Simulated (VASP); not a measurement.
# CoPtO2 (R-3m) in VASP: notebook, part 2 of 2

VASP 6.6.1. The steps go on from the part before.

**4. Single point, PBEsol**

This run uses another cell than the first one, of 10.26 Å³/atom.

Input file INCAR:

```
SYSTEM = CoPtO2
  PREC = Accurate
  ENCUT = 600
  EDIFF = 1E-6
  ISMEAR = -1
  SIGMA = 0.05
  LREAL = .False.
  LASPH = .True.
  NELM = 120
  ALGO = Normal
  ISIF = 2
  LWAVE = .False.
  LCHARG = .True.
  GGA = PS
  LELF = .True.
  LVHAR = .True.
  NBANDS = 32
  GGA_COMPAT = .False.
```

Input file KPOINTS:

```
Automatic mesh
0
Gamma
  11 11 11
  0 0 0
```

Input file POSCAR:

```
CoPtO2
1.0
    1.4122699173      0.8153744169      5.9393891094
   -1.4122699173      0.8153744169      5.9393891094
    0.0000000000     -1.6307488338      5.9393891094
Pt Co O
1 1 2
Direct
    0.0000000000      0.0000000000      0.0000000000
    0.5000000000      0.5000000000      0.5000000000
    0.1122440300      0.1122440300      0.1122440300
    0.8877559700      0.8877559700      0.8877559700
```

Potentials or basis: VASP PAW PBE potentials, release 64 (Pt_sv_GW, Co_sv, O).

Run with:

```
cat potpaw_PBE.64/Pt_sv_GW/POTCAR potpaw_PBE.64/Co_sv/POTCAR potpaw_PBE.64/O/POTCAR > POTCAR
mpirun -np 1 vasp_std > vasp.out
```

OUTCAR:

```text
SYSTEM = CoPtO2
   PREC = Accurate
   ENCUT = 600
   EDIFF = 1E-6
   ISMEAR = -1
   LREAL = .False.
   LASPH = .True.
   NELM = 120
   ISIF = 2
   GGA = PS

 ion  position               nearest neighbor table
   1  0.000  0.000  0.000-   3 2.00   4 2.00
   2  0.500  0.500  0.500-   3 1.90   4 1.90   3 1.90   3 1.90   4 1.90   4 1.90
   3  0.112  0.112  0.112-   2 1.90   2 1.90   2 1.90   1 2.00
   4  0.888  0.888  0.888-   2 1.90   2 1.90   2 1.90   1 2.00

  LATTYP: Found a trigonal (rhomboedric) cell.
 ALAT       =     6.1591951383
 COS(alpha) =     0.8948480128

  Lattice vectors:

 A1 = (   1.4122699173,   0.8153744169,   5.9393891094)
 A2 = (  -1.4122699173,   0.8153744169,   5.9393891094)
 A3 = (   0.0000000000,  -1.6307488338,   5.9393891094)

Analysis of symmetry for initial positions (statically):
=====================================================================
 Subroutine PRICEL returns:
 Original cell was already a primitive cell.

 Routine SETGRP: Setting up the symmetry group for a
 trigonal (rhombohedral) supercell.

 Subroutine GETGRP returns: Found 12 space group operations
 (whereof 12 operations were pure point group operations)
 out of a pool of 12 trial point group operations.

The static configuration has the point symmetry D_3d.

Analysis of symmetry for dynamics (positions and initial velocities):
=====================================================================
 Subroutine PRICEL returns:
 Original cell was already a primitive cell.

 Routine SETGRP: Setting up the symmetry group for a
 trigonal (rhombohedral) supercell.

 Subroutine GETGRP returns: Found 12 space group operations
 (whereof 12 operations were pure point group operations)
 out of a pool of 12 trial point group operations.

The dynamic configuration has the point symmetry D_3d.

[... 117 lines left out ...]
   ISMEAR =    -1;   SIGMA  =   0.05  broadening in eV -4-tet -1-fermi 0-gaus
   EFERMI_NEDOS =   21; number of points for ismear=-14 and -15
   IALGO  =     38    algorithm
   IMIX   =      4    mixing-type and parameters
     AMIX     =   0.40;   BMIX     =  1.00
     AMIX_MAG =   1.60;   BMIX_MAG =  1.00
  volume/ion in A,a.u.               =      10.26        69.23
  Fermi-wavevector in a.u.,A,eV,Ry     =   1.712845  3.236809 39.917310  2.933840
  Thomas-Fermi vector in A             =   2.790699
   LORBIT       =      0    0 simple, 1 ext, 2 COOP (PROOUT), +10 PAW based schemes
   GGA     = PS    functional components
   LHFCALC =     F    Hartree Fock is set to
   AEXX    =    0.0000 exact exchange contribution
   IVDW    =     0    specifies the selected vdW correction
   LEPSILON=     F    determine dielectric tensor
   LRPA    =     F    only Hartree local field effects (RPA)
 non-spin polarized calculation
  energy-cutoff  :      600.00
  volume of cell :       41.04
 maximum number of plane-waves:      1403
 NGX is ok and might be reduce to    50
   NGX = 25   NGY = 25   NGZ = 25

 number of electron      46.9999986 magnetization

 Free energy of the ion-electron system (eV)
  ---------------------------------------------------
  ext. energy  EPLUGINS =         0.00000000
  ---------------------------------------------------
  free energy    TOTEN  =       -28.86453387 eV

  energy without entropy =      -28.86026411  energy(sigma->0) =      -28.86239899

 E-fermi :   8.8980     XC(G=0): -13.3012

 val. band max:        8.8229903444   @ k =  -0.3636  -0.3636   0.0909
 cond. band min:       8.9785154821   @ k =   0.4545   0.4545   0.0000
 fundamental gap:      0.1555251377
 Fermi energy:         8.8979625346

 k-point     1 :       0.0000    0.0000    0.0000
  band No.  band energies     occupation
      1     -90.0369      2.00000
      2     -86.5349      2.00000
      3     -49.9489      2.00000
      4     -49.9489      2.00000
      5     -49.9271      2.00000
      6     -44.5289      2.00000
[... 829 lines left out ...]
     31      21.7633      0.00000
     32      21.9177      0.00000

 [... further k-points ...]

------------------------ aborting loop because EDIFF is reached ----------------------------------------

  FORCE on cell =-STRESS in cart. coord.  units (eV):
  Direction    XX          YY          ZZ          XY          YZ          ZX
  --------------------------------------------------------------------------------------
  -------------------------------------------------------------------------------------
  Total       -1.4375235     -1.4375235     -2.0227163      0.0000000     -0.0000000      0.0000000
  in kB      -56.1251744    -56.1251744    -78.9728372      0.0000000     -0.0000000      0.0000000
  external PRESSURE =     -63.7410620 kB  Pullay stress =       0.0000000 kB

 VOLUME and BASIS-vectors are now :
 -----------------------------------------------------------------------------
  energy-cutoff  :      600.00
  volume of cell :       41.04
      direct lattice vectors                 reciprocal lattice vectors
     1.412269917  0.815374417  5.939389109     0.354039971  0.204405072  0.056122495
    -1.412269917  0.815374417  5.939389109    -0.354039971  0.204405072  0.056122495
     0.000000000 -1.630748834  5.939389109     0.000000000 -0.408810145  0.056122495

 POSITION                                       TOTAL-FORCE (eV/Angst)
 -----------------------------------------------------------------------------------
      0.00000      0.00000      0.00000         0.000000      0.000000     -0.000000
      0.00000      0.00000      8.90908         0.000000     -0.000000     -0.000000
      0.00000      0.00000      1.99998         0.000000      0.000000      0.006831
      0.00000      0.00000     15.81818         0.000000      0.000000     -0.006831
 -----------------------------------------------------------------------------------
    total drift:                               -0.000000     -0.000000     -0.000000

  FREE ENERGIE OF THE ION-ELECTRON SYSTEM (eV)
  ---------------------------------------------------
  free  energy   TOTEN  =       -28.8645338719 eV

  energy  without entropy=      -28.8602641105  energy(sigma->0) =      -28.86239899
```

stdout:

```text
POSCAR found type information on POSCAR PtCoO
 POSCAR found :  3 types and       4 ions
 scaLAPACK will be used
 -----------------------------------------------------------------------------
|                                                                             |
|                                                                             |
|     You enforced a specific xc type in the INCAR file but a different       |
|     I HOPE YOU KNOW WHAT YOU ARE DOING!                                     |
|                                                                             |
 -----------------------------------------------------------------------------

 LDA part: xc-table for (Slater+PW92), standard interpolation
 POSCAR, INCAR and KPOINTS ok, starting setup
 FFT: planning ... GRIDC
 FFT: planning ... GRID_SOFT
 FFT: planning ... GRID
 WAVECAR not read
 entering main loop
```

It took 19 min on 1 thread of Intel Xeon Platinum 8259CL at 2.50GHz (Skylake/Cascade Lake), shared host; peak memory 0.51 GiB.

Results:

```yaml
Free_energy: -28.8645 eV
Pressure: -6.4 GPa
Largest_force: 0.007 eV/Å
Band_gap_on_the_k_mesh: zero (an odd number of electrons rules out a gap without spin polarisation)
```

Forces in eV/Å, atoms in the order of the input:
```
Pt   0.000  0.000  0.000
Co   0.000  0.000  0.000
O    0.000  0.000  0.007
O    0.000  0.000 -0.007
```

Caveat: the cell stands under tension; the PAW data sets were made with another functional, which shifts forces and pressure a little; spin-orbit coupling is left out, which moves the levels of the heavy elements; an odd number of electrons without spin polarisation forces a metal; a magnetic or distorted state may lie lower; the run has no spin polarisation; semilocal functionals often make such compounds metallic where correlation or magnetic order opens a gap, which also shifts bond lengths.

**5. Single point, PBE, collinear spin, ferromagnetic start**

This run uses another cell than the first one, of 10.26 Å³/atom.

Input file INCAR:

```
SYSTEM = CoPtO2
PREC = Accurate ; ENCUT = 520
EDIFF = 1E-6 ; ISMEAR = -1
SIGMA = 0.05 ; LREAL = .FALSE.
LASPH = .TRUE. ; NELM = 150
ALGO = Normal ; ISIF = 2
LWAVE = .FALSE. ; LCHARG = .FALSE.
ISPIN = 2 ; MAGMOM = 0 3.5 0 0
LORBIT = 11 ; LMAXMIX = 4
GGA = PE ; NBANDS = 28
```

Input file KPOINTS:

```
Automatic mesh
0
G
  11 11 11
  0 0 0
```

POSCAR is that of step 4.

Potentials or basis: VASP PAW PBE potentials, release 64 (Pt, Co, O).

Run with:

```
cat potpaw_PBE.64/Pt/POTCAR potpaw_PBE.64/Co/POTCAR potpaw_PBE.64/O/POTCAR > POTCAR
mpirun -np 1 vasp_std > vasp.out
```

OUTCAR:

```text
SYSTEM = CoPtO2
   PREC = Accurate
   ENCUT = 520
   EDIFF = 1E-6
   ISMEAR = -1
   LREAL = .FALSE.
   LASPH = .TRUE.
   NELM = 150
   ISIF = 2
   ISPIN = 2
   LORBIT = 11
   GGA = PE

 ion  position               nearest neighbor table
   1  0.000  0.000  0.000-   3 2.00   4 2.00
   2  0.500  0.500  0.500-   3 1.90   4 1.90   3 1.90   3 1.90   4 1.90   4 1.90
   3  0.112  0.112  0.112-   2 1.90   2 1.90   2 1.90   1 2.00
   4  0.888  0.888  0.888-   2 1.90   2 1.90   2 1.90   1 2.00

  LATTYP: Found a trigonal (rhomboedric) cell.
 ALAT       =     6.1591951383
 COS(alpha) =     0.8948480128

  Lattice vectors:

 A1 = (   1.4122699173,   0.8153744169,   5.9393891094)
 A2 = (  -1.4122699173,   0.8153744169,   5.9393891094)
 A3 = (   0.0000000000,  -1.6307488338,   5.9393891094)

Analysis of symmetry for initial positions (statically):
=====================================================================
 Subroutine PRICEL returns:
 Original cell was already a primitive cell.

 Routine SETGRP: Setting up the symmetry group for a
 trigonal (rhombohedral) supercell.

 Subroutine GETGRP returns: Found 12 space group operations
 (whereof 12 operations were pure point group operations)
 out of a pool of 12 trial point group operations.

The static configuration has the point symmetry D_3d.

Analysis of symmetry for dynamics (positions and initial velocities):
=====================================================================
 Subroutine PRICEL returns:
 Original cell was already a primitive cell.

 Routine SETGRP: Setting up the symmetry group for a
 trigonal (rhombohedral) supercell.

 Subroutine GETGRP returns: Found 12 space group operations
 (whereof 12 operations were pure point group operations)
 out of a pool of 12 trial point group operations.

The dynamic configuration has the point symmetry D_3d.

Analysis of structural, dynamic, and magnetic symmetry:
=====================================================================
 Subroutine PRICEL returns:
 Original cell was already a primitive cell.

 Routine SETGRP: Setting up the symmetry group for a
 trigonal (rhombohedral) supercell.

 Subroutine GETGRP returns: Found 12 space group operations
 (whereof 12 operations were pure point group operations)
 out of a pool of 12 trial point group operations.

The overall configuration has the point symmetry D_3d.

 Subroutine INISYM returns: Found 12 space group operations
 (whereof 12 operations are pure point group operations),
 and found     1 'primitive' translations

----------------------------------------------------------------------------------------

                                     Primitive cell

  volume of cell :      41.0363

  direct lattice vectors                    reciprocal lattice vectors
     1.412269917  0.815374417  5.939389109     0.354039971  0.204405072  0.056122495
    -1.412269917  0.815374417  5.939389109    -0.354039971  0.204405072  0.056122495
     0.000000000 -1.630748834  5.939389109     0.000000000 -0.408810145  0.056122495

  length of vectors
     6.159195138  6.159195138  6.159195138     0.412644482  0.412644482  0.412644482

  position of ions in fractional coordinates (direct lattice)
     0.000000000  0.000000000  0.000000000
     0.500000000  0.500000000  0.500000000
[... 75 lines left out ...]
   ISPIN  =      2    spin polarized calculation?
   LNONCOLLINEAR =      F non collinear calculations
   LSORBIT =      F    spin-orbit coupling
   LASPH  =      T    aspherical Exc in radial PAW
   ENCUT  =  520.0 eV  38.22 Ry    6.18 a.u.  11.45 11.45 11.45*2*pi/ulx,y,z
   NELM   =    150;   NELMIN=  2; NELMDL= -5     # of ELM steps
   EDIFF  = 0.1E-05   stopping-criterion for ELM
   LREAL  =      F    real-space projection
[... 7 lines left out ...]
   TEBEG  =    0.0;   TEEND  =   0.0 temperature during run
   PSTRESS=    0.0 pullay stress
   NELECT =      31.0000    total number of electrons
   NUPDOWN=      -1.0000    fix difference up-down
   EMIN   =  10.00;   EMAX   =-10.00  energy-range for DOS
   EFERMI =   0.00;   METHOD = LEGACY
   ISMEAR =    -1;   SIGMA  =   0.05  broadening in eV -4-tet -1-fermi 0-gaus
   EFERMI_NEDOS =   21; number of points for ismear=-14 and -15
   IALGO  =     38    algorithm
   IMIX   =      4    mixing-type and parameters
     AMIX     =   0.40;   BMIX     =  1.00
     AMIX_MAG =   1.60;   BMIX_MAG =  1.00
  volume/ion in A,a.u.               =      10.26        69.23
  Fermi-wavevector in a.u.,A,eV,Ry     =   1.490983  2.817550 30.246177  2.223031
  Thomas-Fermi vector in A             =   2.603696
   LORBIT       =     11    0 simple, 1 ext, 2 COOP (PROOUT), +10 PAW based schemes
   GGA     = PE    functional components
   LHFCALC =     F    Hartree Fock is set to
   AEXX    =    0.0000 exact exchange contribution
   IVDW    =     0    specifies the selected vdW correction
   LEPSILON=     F    determine dielectric tensor
   LRPA    =     F    only Hartree local field effects (RPA)
 spin polarized calculation
  energy-cutoff  :      520.00
  volume of cell :       41.04
 maximum number of plane-waves:      1120
 NGX is ok and might be reduce to    48
   NGX = 23   NGY = 23   NGZ = 23

 number of electron      30.9999999 magnetization       0.0039832

 number of electron      30.9999999 magnetization      -0.0002455

 Free energy of the ion-electron system (eV)
  ---------------------------------------------------
  ext. energy  EPLUGINS =         0.00000000
  ---------------------------------------------------
  free energy    TOTEN  =       -26.45597822 eV

  energy without entropy =      -26.45152210  energy(sigma->0) =      -26.45375016

 E-fermi :   8.7878     XC(G=0): -12.6852

 val. band max:        8.7157437553   @ k =  -0.3636  -0.3636   0.0909
 cond. band min:       8.8593594532   @ k =   0.4545   0.4545   0.0000
 fundamental gap:      0.1436156979
 Fermi energy:         8.7877961700

 spin component 1

 k-point     1 :       0.0000    0.0000    0.0000
  band No.  band energies     occupation
      1     -12.8851      1.00000
      2     -10.9825      1.00000
      3      -0.9356      1.00000
      4       1.7034      1.00000
      5       2.2017      1.00000
      6       2.2017      1.00000
[... 709 lines left out ...]
     26      26.4504      0.00000
     27      26.8595      0.00000

 [... further k-points ...]

 spin component 2

 k-point     1 :       0.0000    0.0000    0.0000
  band No.  band energies     occupation
      1     -12.8850      1.00000
      2     -10.9823      1.00000
      3      -0.9356      1.00000
      4       1.7035      1.00000
      5       2.2016      1.00000
      6       2.2016      1.00000
[... 709 lines left out ...]
     26      26.4504      0.00000
     27      26.8596      0.00000

 [... further k-points ...]

 [bands above 27 left out]

------------------------ aborting loop because EDIFF is reached ----------------------------------------

  FORCE on cell =-STRESS in cart. coord.  units (eV):
  Direction    XX          YY          ZZ          XY          YZ          ZX
  --------------------------------------------------------------------------------------
  -------------------------------------------------------------------------------------
  Total        1.5811854      1.5811854      1.4297356      0.0000000      0.0000000      0.0000000
  in kB       61.7341609     61.7341609     55.8211133      0.0000000      0.0000000      0.0000000
  external PRESSURE =      59.7631450 kB  Pullay stress =       0.0000000 kB

 VOLUME and BASIS-vectors are now :
 -----------------------------------------------------------------------------
  energy-cutoff  :      520.00
  volume of cell :       41.04
      direct lattice vectors                 reciprocal lattice vectors
     1.412269917  0.815374417  5.939389109     0.354039971  0.204405072  0.056122495
    -1.412269917  0.815374417  5.939389109    -0.354039971  0.204405072  0.056122495
     0.000000000 -1.630748834  5.939389109     0.000000000 -0.408810145  0.056122495

 POSITION                                       TOTAL-FORCE (eV/Angst)
 -----------------------------------------------------------------------------------
      0.00000      0.00000      0.00000         0.000000     -0.000000      0.000000
      0.00000      0.00000      8.90908        -0.000000      0.000000      0.000000
      0.00000      0.00000      1.99998         0.000000     -0.000000     -0.109569
      0.00000      0.00000     15.81818         0.000000     -0.000000      0.109569
 -----------------------------------------------------------------------------------
    total drift:                                0.000000      0.000000     -0.000000

  FREE ENERGIE OF THE ION-ELECTRON SYSTEM (eV)
  ---------------------------------------------------
  free  energy   TOTEN  =       -26.4559782227 eV

  energy  without entropy=      -26.4515221032  energy(sigma->0) =      -26.45375016

 total charge

# of ion       s       p       d       tot
------------------------------------------
    1        0.651   0.571   8.012   9.234
    2        0.432   0.668   7.363   8.463
    3        1.557   3.458   0.000   5.015
    4        1.557   3.458   0.000   5.015
--------------------------------------------------
tot          4.196   8.157  15.375  27.728

 magnetization (x)

# of ion       s       p       d       tot
------------------------------------------
    1        0.000   0.000   0.000   0.000
    2       -0.000  -0.000  -0.000  -0.000
    3       -0.000   0.000   0.000   0.000
    4       -0.000   0.000   0.000   0.000
--------------------------------------------------
tot         -0.000   0.000  -0.000  -0.000
```

It took 17 min on 1 thread of AMD EPYC 9R45 (Zen 5), shared host; peak memory 0.56 GiB.

What came out:

| Quantity | Value |
| --- | --- |
| Free energy | -26.4560 eV |
| Pressure | 6.0 GPa |
| Largest force | 0.110 eV/Å |
| Net moment | 0.00 μB per cell |
| Valence electrons inside the program's atomic spheres | Pt 9.23; Co 8.46; O 5.01 |

Forces in eV/Å, atoms in the order of the input:
```
Pt   0.000  0.000  0.000
Co   0.000  0.000  0.000
O    0.000  0.000 -0.110
O    0.000  0.000  0.110
```

Stress tensor (GPa, compression positive):
```
6.17 0.00 0.00
0.00 6.17 0.00
0.00 0.00 5.58
```

Caveat: the cell stands under pressure; spin-orbit coupling is left out, which moves the levels of the heavy elements; semilocal functionals often make such compounds metallic where correlation or magnetic order opens a gap, which also shifts bond lengths. With open d or f shells a metallic result of PBE can be an artefact of self-interaction; +U or a hybrid may open a gap.
